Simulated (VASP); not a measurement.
# Cr (Pm-3m) in VASP: single point with PBEsol

Aim: the single point of Cr with PBEsol.

All numbers are computed with VASP 6.6.1; they aren't measurements. Logs are shortened: lines on timing, memory, paths and dates and some standing lists are left out, and cuts for length are marked.

## 1. The cell of the first run

It takes space group Pm-3m (No. 221, cubic). The conventional cell has a = 2.306 Å, b = 2.306 Å, c = 2.306 Å, α = 90.00°, β = 90.00°, γ = 90.00°. Cr (site symmetry m-3m) has 6 Cr at 2.31 Å within 3.0 Å.

This isn't the form of Cr at room conditions, which is bcc.

## 2. Single point, PBEsol, collinear spin, ferromagnetic start

File INCAR:

```
ALGO = Normal
EDIFF = 1E-6
ENCUT = 500
GGA = PS
GGA_COMPAT = False
ISIF = 2
ISMEAR = -1
ISPIN = 2
LASPH = True
LCHARG = True
LELF = True
LMAXMIX = 4
LORBIT = 11
LREAL = False
LVHAR = True
LWAVE = False
MAGMOM = 1.5
NBANDS = 16
NELM = 200
PREC = Accurate
SIGMA = 0.05
```

File KPOINTS:

```
k-points
0
Gamma
  13 13 13
```

File POSCAR:

```
Cr
1.0
    2.3057587454      0.0000000000      0.0000000000
    0.0000000000      2.3057587454      0.0000000000
    0.0000000000      0.0000000000      2.3057587454
Cr
1
Direct
    0.0000000000      0.0000000000      0.0000000000
```

Potentials or basis: VASP PAW PBE potentials, release 64 (Cr_pv).

On the command line:

```console
> cat potpaw_PBE.64/Cr_pv/POTCAR > POTCAR
> mpirun -np 1 vasp_std > vasp.out
```

OUTCAR:

```text
EDIFF = 1E-6
   ENCUT = 500
   GGA = PS
   ISIF = 2
   ISMEAR = -1
   ISPIN = 2
   LASPH = True
   LORBIT = 11
   LREAL = False
   NELM = 200
   PREC = Accurate

 ion  position               nearest neighbor table
   1  0.000  0.000  0.000-

  LATTYP: Found a simple cubic cell.
 ALAT       =     2.3057587454

  Lattice vectors:

 A1 = (   2.3057587454,   0.0000000000,   0.0000000000)
 A2 = (   0.0000000000,   2.3057587454,   0.0000000000)
 A3 = (   0.0000000000,   0.0000000000,   2.3057587454)

Analysis of symmetry for initial positions (statically):
=====================================================================
 Subroutine PRICEL returns:
 Original cell was already a primitive cell.

 Routine SETGRP: Setting up the symmetry group for a
 simple cubic supercell.

 Subroutine GETGRP returns: Found 48 space group operations
 (whereof 48 operations were pure point group operations)
 out of a pool of 48 trial point group operations.

The static configuration has the point symmetry O_h .

Analysis of symmetry for dynamics (positions and initial velocities):
=====================================================================
 Subroutine PRICEL returns:
 Original cell was already a primitive cell.

 Routine SETGRP: Setting up the symmetry group for a
 simple cubic supercell.

 Subroutine GETGRP returns: Found 48 space group operations
 (whereof 48 operations were pure point group operations)
 out of a pool of 48 trial point group operations.

The dynamic configuration has the point symmetry O_h .

Analysis of structural, dynamic, and magnetic symmetry:
=====================================================================
 Subroutine PRICEL returns:
 Original cell was already a primitive cell.

 Routine SETGRP: Setting up the symmetry group for a
 simple cubic supercell.

 Subroutine GETGRP returns: Found 48 space group operations
 (whereof 48 operations were pure point group operations)
 out of a pool of 48 trial point group operations.

The overall configuration has the point symmetry O_h .

 Subroutine INISYM returns: Found 48 space group operations
 (whereof 48 operations are pure point group operations),
 and found     1 'primitive' translations

----------------------------------------------------------------------------------------

                                     Primitive cell

  volume of cell :      12.2586

  direct lattice vectors                    reciprocal lattice vectors
     2.305758745  0.000000000  0.000000000     0.433696718  0.000000000  0.000000000
     0.000000000  2.305758745  0.000000000     0.000000000  0.433696718  0.000000000
     0.000000000  0.000000000  2.305758745     0.000000000  0.000000000  0.433696718

  length of vectors
     2.305758745  2.305758745  2.305758745     0.433696718  0.433696718  0.433696718

  position of ions in fractional coordinates (direct lattice)
     0.000000000  0.000000000  0.000000000

  ion indices of the primitive-cell ions
   primitive index   ion index
                 1           1

----------------------------------------------------------------------------------------

 KPOINTS: k-points

Automatic generation of k-mesh.
 Grid dimensions read from file:
 generate k-points for:   13   13   13

 Generating k-lattice:

  Cartesian coordinates                     Fractional coordinates (reciprocal lattice)
     0.033361286  0.000000000  0.000000000     0.076923077  0.000000000  0.000000000
     0.000000000  0.033361286  0.000000000     0.000000000  0.076923077  0.000000000
     0.000000000  0.000000000  0.033361286     0.000000000  0.000000000  0.076923077

  Length of vectors
     0.033361286  0.033361286  0.033361286

  Shift w.r.t. Gamma in fractional coordinates (k-lattice)
     0.000000000  0.000000000  0.000000000

 Subroutine IBZKPT returns following result:
 ===========================================

 Found     84 irreducible k-points:

 Following reciprocal coordinates:
            Coordinates               Weight
  0.000000  0.000000  0.000000      1.000000
  0.076923  0.000000  0.000000      6.000000
  0.153846  0.000000  0.000000      6.000000
  0.230769  0.000000  0.000000      6.000000
  0.307692  0.000000  0.000000      6.000000
  0.384615  0.000000  0.000000      6.000000
[... 16 lines left out ...]
  0.307692  0.307692  0.000000     12.000000
  0.384615  0.307692  0.000000     24.000000
 [... further k-points ...]
   k-points           NKPTS =     84   k-points in BZ     NKDIM =     84   number of bands    NBANDS=     16
   number of dos      NEDOS =    301   number of ions     NIONS =      1
   total plane-waves  NPLWV =   5832
   dimension x,y,z NGX =    18 NGY =   18 NGZ =   18
   dimension x,y,z NGXF=    36 NGYF=   36 NGZF=   36
   ions per type =               1
   NGX,Y,Z   is equivalent  to a cutoff of  12.98, 12.98, 12.98 a.u.
   NGXF,Y,Z  is equivalent  to a cutoff of  25.96, 25.96, 25.96 a.u.
 SYSTEM =  unknown system
   PREC   = accura    normal or accurate (medium, high low for compatibility)
   ISTART =      0    job   : 0-new  1-cont  2-samecut
   ICHARG =      2    charge: 1-file 2-atom 10-const
   ISPIN  =      2    spin polarized calculation?
   LNONCOLLINEAR =      F non collinear calculations
   LSORBIT =      F    spin-orbit coupling
   LASPH  =      T    aspherical Exc in radial PAW
   ENCUT  =  500.0 eV  36.75 Ry    6.06 a.u.   4.20  4.20  4.20*2*pi/ulx,y,z
   NELM   =    200;   NELMIN=  2; NELMDL= -5     # of ELM steps
   EDIFF  = 0.1E-05   stopping-criterion for ELM
   LREAL  =      F    real-space projection
[... 7 lines left out ...]
   TEBEG  =    0.0;   TEEND  =   0.0 temperature during run
   PSTRESS=    0.0 pullay stress
   NELECT =      12.0000    total number of electrons
   NUPDOWN=      -1.0000    fix difference up-down
   EMIN   =  10.00;   EMAX   =-10.00  energy-range for DOS
   EFERMI =   0.00;   METHOD = LEGACY
   ISMEAR =    -1;   SIGMA  =   0.05  broadening in eV -4-tet -1-fermi 0-gaus
   EFERMI_NEDOS =   21; number of points for ismear=-14 and -15
   IALGO  =     38    algorithm
   IMIX   =      4    mixing-type and parameters
     AMIX     =   0.40;   BMIX     =  1.00
     AMIX_MAG =   1.60;   BMIX_MAG =  1.00
  volume/ion in A,a.u.               =      12.26        82.73
  Fermi-wavevector in a.u.,A,eV,Ry     =   1.625504  3.071757 35.950175  2.642263
  Thomas-Fermi vector in A             =   2.718616
   LORBIT       =     11    0 simple, 1 ext, 2 COOP (PROOUT), +10 PAW based schemes
   GGA     = PS    functional components
   LHFCALC =     F    Hartree Fock is set to
   AEXX    =    0.0000 exact exchange contribution
   IVDW    =     0    specifies the selected vdW correction
   LEPSILON=     F    determine dielectric tensor
   LRPA    =     F    only Hartree local field effects (RPA)
 spin polarized calculation
  energy-cutoff  :      500.00
  volume of cell :       12.26
 maximum number of plane-waves:       320
 NGX is ok and might be reduce to    18

 number of electron      11.9999990 magnetization      -0.0026876

 number of electron      11.9999990 magnetization       0.0001576

 Free energy of the ion-electron system (eV)
  ---------------------------------------------------
  ext. energy  EPLUGINS =         0.00000000
  ---------------------------------------------------
  free energy    TOTEN  =        -9.20206076 eV

  energy without entropy =       -9.19467553  energy(sigma->0) =       -9.19836815

 E-fermi :  10.1052     XC(G=0): -13.3626

 val. band max:       10.0090392983   @ k =   0.4615   0.3846   0.1538
 cond. band min:      10.1290071234   @ k =   0.3846   0.3077   0.1538
 fundamental gap:      0.1199678251
 Fermi energy:        10.1051868518

 spin component 1

 k-point     1 :       0.0000    0.0000    0.0000
  band No.  band energies     occupation
      1     -32.2503      1.00000
      2     -32.2503      1.00000
      3     -32.2503      1.00000
      4       2.5487      1.00000
      5       6.7239      1.00000
      6       6.7239      1.00000
[... 8 lines left out ...]
     15      35.3117      0.00000
     16      39.4307      0.00000

 k-point     2 :       0.0769    0.0000    0.0000
  band No.  band energies     occupation
      1     -32.3214      1.00000
      2     -32.2443      1.00000
      3     -32.2443      1.00000
      4       2.7449      1.00000
      5       6.7672      1.00000
      6       6.8711      1.00000
[... 8 lines left out ...]
     15      36.2841      0.00000
     16      40.3984      0.00000
[... 387 lines left out ...]
      5       7.7416      1.00000
      6      10.2919      0.02335
[... 8 lines left out ...]
     15      37.5642      0.00000
     16      42.3122      0.00000

 k-point    24 :       0.3846    0.3077    0.0000
  band No.  band energies     occupation
      1     -33.1750      1.00000
      2     -32.9252      1.00000
      3     -32.0896      1.00000
      4       6.1791      1.00000
      5       7.8466      1.00000
      6      10.8112      0.00000
[... 8 lines left out ...]
     15      38.8230      0.00000
     16      41.5430      0.00000

 [... further k-points ...]

 spin component 2

 k-point     1 :       0.0000    0.0000    0.0000
  band No.  band energies     occupation
      1     -32.2502      1.00000
      2     -32.2502      1.00000
      3     -32.2502      1.00000
      4       2.5487      1.00000
      5       6.7242      1.00000
      6       6.7242      1.00000
[... 8 lines left out ...]
     15      35.3115      0.00000
     16      39.4299      0.00000

 k-point     2 :       0.0769    0.0000    0.0000
  band No.  band energies     occupation
      1     -32.3213      1.00000
      2     -32.2442      1.00000
      3     -32.2442      1.00000
      4       2.7448      1.00000
      5       6.7674      1.00000
      6       6.8714      1.00000
[... 8 lines left out ...]
     15      36.2840      0.00000
     16      40.3977      0.00000
[... 387 lines left out ...]
      5       7.7418      1.00000
      6      10.2920      0.02327
[... 8 lines left out ...]
     15      37.5641      0.00000
     16      42.3125      0.00000

 k-point    24 :       0.3846    0.3077    0.0000
  band No.  band energies     occupation
      1     -33.1749      1.00000
      2     -32.9251      1.00000
      3     -32.0895      1.00000
      4       6.1791      1.00000
      5       7.8468      1.00000
      6      10.8113      0.00000
[... 8 lines left out ...]
     15      38.8228      0.00000
     16      41.5433      0.00000

 [... further k-points ...]
[... 5 lines left out ...]
  --------------------------------------------------------------------------------------
  -------------------------------------------------------------------------------------
  Total       -0.0358794     -0.0358794     -0.0358794      0.0000000      0.0000000     -0.0000000
  in kB       -4.6893629     -4.6893629     -4.6893629      0.0000000      0.0000000     -0.0000000
  external PRESSURE =      -4.6893629 kB  Pullay stress =       0.0000000 kB

 VOLUME and BASIS-vectors are now :
 -----------------------------------------------------------------------------
  energy-cutoff  :      500.00
  volume of cell :       12.26
      direct lattice vectors                 reciprocal lattice vectors
     2.305758745  0.000000000  0.000000000     0.433696718  0.000000000  0.000000000
     0.000000000  2.305758745  0.000000000     0.000000000  0.433696718  0.000000000
     0.000000000  0.000000000  2.305758745     0.000000000  0.000000000  0.433696718

 POSITION                                       TOTAL-FORCE (eV/Angst)
 -----------------------------------------------------------------------------------
      0.00000      0.00000      0.00000         0.000000      0.000000      0.000000
 -----------------------------------------------------------------------------------
    total drift:                                0.000000      0.000000      0.000000

  FREE ENERGIE OF THE ION-ELECTRON SYSTEM (eV)
  ---------------------------------------------------
  free  energy   TOTEN  =        -9.2020607647 eV

  energy  without entropy=       -9.1946755254  energy(sigma->0) =       -9.19836815

 total charge

# of ion       s       p       d       tot
------------------------------------------
    1        0.445   6.318   4.400  11.164

 magnetization (x)

# of ion       s       p       d       tot
------------------------------------------
    1        0.000   0.000   0.000   0.000
```

It took 24 s on 1 thread of Intel Xeon (Emerald Rapids), shared host; peak memory 0.14 GiB.

Results:

```yaml
Free_energy: -9.2021 eV
Pressure: -0.5 GPa
Band_gap_on_the_k_mesh: zero (filled and empty bands overlap)
Net_moment: 0.00 μB per cell
Valence_electrons_inside_the_program's_atomic_spheres: Cr 11.16
```

Caveat: an empty level that is flat over the whole mesh can mark a ghost state of the potentials, or a narrow d or f band; the moments typed at the start vanished in this run; the PAW data sets were made with another functional, which shifts forces and pressure a little.

The gap in the log of VASP goes by the Fermi energy; the results here count the filled bands.